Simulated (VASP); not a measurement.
# SnTe (Fm-3m) in VASP: single point with PBE

Aim: the single point of SnTe with PBE.

Everything below comes from runs of VASP 6.6.1. Logs are shortened: lines on timing, memory, paths and dates and some standing lists are left out, and cuts for length are marked.

## Step 1: The cell of the first run

It takes space group Fm-3m (No. 225, cubic). Conventional cell: a = 6.411 Å, b = 6.411 Å, c = 6.411 Å, α = 90.00°, β = 90.00°, γ = 90.00°. Sn (site symmetry m-3m) has 6 Te at 3.21 Å within 4.2 Å. Te (site symmetry m-3m) has 6 Sn at 3.21 Å within 4.2 Å.

## Step 2: Single point, PBE

INCAR

```
  ALGO = Normal
  EDIFF = 1E-6
  ENCUT = 500
  GGA = PE
  GGA_COMPAT = F
  ISIF = 2
  ISMEAR = 0
  LASPH = T
  LCHARG = F
  LREAL = F
  LWAVE = F
  NBANDS = 17
  NELM = 120
  PREC = Accurate
  SIGMA = 0.01
```

KPOINTS

```
k-points
0
Gamma
  10 10 10
```

POSCAR

```
SnTe
1.0
    0.0000000000      3.2053984083      3.2053984083
    3.2053984083      0.0000000000      3.2053984083
    3.2053984083      3.2053984083      0.0000000000
Sn Te
1 1
Direct
    0.0000000000      0.0000000000      0.0000000000
    0.5000000000      0.5000000000      0.5000000000
```

Potentials or basis: VASP PAW PBE potentials, release 64 (Sn_d, Te).

Started as:

```bash
> cat potpaw_PBE.64/Sn_d/POTCAR potpaw_PBE.64/Te/POTCAR > POTCAR
> mpirun -np 1 vasp_std > vasp.out
```

OUTCAR:

```text
EDIFF = 1E-6
   ENCUT = 500
   GGA = PE
   ISIF = 2
   ISMEAR = 0
   LASPH = T
   LREAL = F
   NELM = 120
   PREC = Accurate

 ion  position               nearest neighbor table
   1  0.000  0.000  0.000-   2 3.21   2 3.21   2 3.21   2 3.21   2 3.21   2 3.21
   2  0.500  0.500  0.500-   1 3.21   1 3.21   1 3.21   1 3.21   1 3.21   1 3.21

  LATTYP: Found a face centered cubic cell.
 ALAT       =     6.4107968166

  Lattice vectors:

 A1 = (   0.0000000000,   3.2053984083,   3.2053984083)
 A2 = (   3.2053984083,   0.0000000000,   3.2053984083)
 A3 = (   3.2053984083,   3.2053984083,   0.0000000000)

Analysis of symmetry for initial positions (statically):
=====================================================================
 Subroutine PRICEL returns:
 Original cell was already a primitive cell.

 Routine SETGRP: Setting up the symmetry group for a
 face centered cubic supercell.

 Subroutine GETGRP returns: Found 48 space group operations
 (whereof 48 operations were pure point group operations)
 out of a pool of 48 trial point group operations.

The static configuration has the point symmetry O_h .

Analysis of symmetry for dynamics (positions and initial velocities):
=====================================================================
 Subroutine PRICEL returns:
 Original cell was already a primitive cell.

 Routine SETGRP: Setting up the symmetry group for a
 face centered cubic supercell.

 Subroutine GETGRP returns: Found 48 space group operations
 (whereof 48 operations were pure point group operations)
 out of a pool of 48 trial point group operations.

The dynamic configuration has the point symmetry O_h .

 Subroutine INISYM returns: Found 48 space group operations
 (whereof 48 operations are pure point group operations),
 and found     1 'primitive' translations

----------------------------------------------------------------------------------------

                                     Primitive cell

  volume of cell :      65.8682

  direct lattice vectors                    reciprocal lattice vectors
     0.000000000  3.205398408  3.205398408    -0.155986850  0.155986850  0.155986850
     3.205398408  0.000000000  3.205398408     0.155986850 -0.155986850  0.155986850
     3.205398408  3.205398408  0.000000000     0.155986850  0.155986850 -0.155986850

  length of vectors
     4.533117902  4.533117902  4.533117902     0.270177149  0.270177149  0.270177149

  position of ions in fractional coordinates (direct lattice)
     0.000000000  0.000000000  0.000000000
[... 72 lines left out ...]
   ISPIN  =      1    spin polarized calculation?
   LNONCOLLINEAR =      F non collinear calculations
   LSORBIT =      F    spin-orbit coupling
   LASPH  =      T    aspherical Exc in radial PAW
   ENCUT  =  500.0 eV  36.75 Ry    6.06 a.u.   8.26  8.26  8.26*2*pi/ulx,y,z
   NELM   =    120;   NELMIN=  2; NELMDL= -5     # of ELM steps
   EDIFF  = 0.1E-05   stopping-criterion for ELM
   LREAL  =      F    real-space projection
[... 7 lines left out ...]
   TEBEG  =    0.0;   TEEND  =   0.0 temperature during run
   PSTRESS=    0.0 pullay stress
   NELECT =      20.0000    total number of electrons
   NUPDOWN=      -1.0000    fix difference up-down
   EMIN   =  10.00;   EMAX   =-10.00  energy-range for DOS
   EFERMI =   0.00;   METHOD = LEGACY
   ISMEAR =     0;   SIGMA  =   0.01  broadening in eV -4-tet -1-fermi 0-gaus
   EFERMI_NEDOS =   21; number of points for ismear=-14 and -15
   IALGO  =     38    algorithm
   IMIX   =      4    mixing-type and parameters
     AMIX     =   0.40;   BMIX     =  1.00
     AMIX_MAG =   1.60;   BMIX_MAG =  1.00
  volume/ion in A,a.u.               =      32.93       222.25
  Fermi-wavevector in a.u.,A,eV,Ry     =   1.100338  2.079337 16.473171  1.210744
  Thomas-Fermi vector in A             =   2.236748
   LORBIT       =      0    0 simple, 1 ext, 2 COOP (PROOUT), +10 PAW based schemes
   GGA     = PE    functional components
   LHFCALC =     F    Hartree Fock is set to
   AEXX    =    0.0000 exact exchange contribution
   IVDW    =     0    specifies the selected vdW correction
   LEPSILON=     F    determine dielectric tensor
   LRPA    =     F    only Hartree local field effects (RPA)
 non-spin polarized calculation
 Gauss-broadening in eV      SIGMA  =   0.01
  energy-cutoff  :      500.00
  volume of cell :       65.87
 maximum number of plane-waves:      1695
 NGX is ok and might be reduce to    36

 number of electron      20.0000005 magnetization

 Free energy of the ion-electron system (eV)
  ---------------------------------------------------
  ext. energy  EPLUGINS =         0.00000000
  ---------------------------------------------------
  free energy    TOTEN  =        -7.56495487 eV

  energy without entropy =       -7.56495483  energy(sigma->0) =       -7.56495485

 E-fermi :   6.3468     XC(G=0):  -9.2639

 val. band max:        6.3205234506   @ k =   0.5000   0.0000   0.0000
 cond. band min:       6.3731761205   @ k =   0.5000   0.0000   0.0000
 fundamental gap:      0.0526526699
 Fermi energy:         6.3468498841

 k-point     1 :       0.0000    0.0000    0.0000
  band No.  band energies     occupation
      1     -15.5587      2.00000
      2     -15.5587      2.00000
      3     -15.5557      2.00000
      4     -15.5557      2.00000
      5     -15.5557      2.00000
      6      -6.1038      2.00000
[... 457 lines left out ...]
      4     -15.5493      2.00000
      5     -15.5489      2.00000
      6      -5.0309      2.00000
[... 9 lines left out ...]
     16      15.4049      0.00000
     17      15.8569      0.00000

 [... further k-points ...]

------------------------ aborting loop because EDIFF is reached ----------------------------------------

  FORCE on cell =-STRESS in cart. coord.  units (eV):
  Direction    XX          YY          ZZ          XY          YZ          ZX
  --------------------------------------------------------------------------------------
  -------------------------------------------------------------------------------------
  Total       -0.0240486     -0.0240486     -0.0240486      0.0000000     -0.0000000      0.0000000
  in kB       -0.5849578     -0.5849578     -0.5849578      0.0000000     -0.0000000      0.0000000
  external PRESSURE =      -0.5849578 kB  Pullay stress =       0.0000000 kB

 VOLUME and BASIS-vectors are now :
 -----------------------------------------------------------------------------
  energy-cutoff  :      500.00
  volume of cell :       65.87
      direct lattice vectors                 reciprocal lattice vectors
     0.000000000  3.205398408  3.205398408    -0.155986850  0.155986850  0.155986850
     3.205398408  0.000000000  3.205398408     0.155986850 -0.155986850  0.155986850
     3.205398408  3.205398408  0.000000000     0.155986850  0.155986850 -0.155986850

 POSITION                                       TOTAL-FORCE (eV/Angst)
 -----------------------------------------------------------------------------------
      0.00000      0.00000      0.00000         0.000000     -0.000000      0.000000
      3.20540      3.20540      3.20540         0.000000      0.000000     -0.000000
 -----------------------------------------------------------------------------------
    total drift:                               -0.000000      0.000000      0.000000

  FREE ENERGIE OF THE ION-ELECTRON SYSTEM (eV)
  ---------------------------------------------------
  free  energy   TOTEN  =        -7.5649548733 eV

  energy  without entropy=       -7.5649548292  energy(sigma->0) =       -7.56495485
```

stdout:

```text
POSCAR found type information on POSCAR SnTe
 POSCAR found :  2 types and       2 ions
 scaLAPACK will be used
 LDA part: xc-table for (Slater+PW92), standard interpolation
 POSCAR, INCAR and KPOINTS ok, starting setup
 FFT: planning ... GRIDC
 FFT: planning ... GRID_SOFT
 FFT: planning ... GRID
 WAVECAR not read
 entering main loop
```

It took 46 s on 1 thread of Intel Xeon 8481C, shared host; peak memory 0.23 GiB.

What came out:

* Free energy: -7.5650 eV
* Pressure: -0.1 GPa
* Band gap on the k mesh: 0.05 eV

Caveat: semilocal functionals underestimate gaps, and a narrow one can read as zero; spin-orbit coupling is left out, which moves the levels of the heavy elements. A k mesh can miss the band edges.
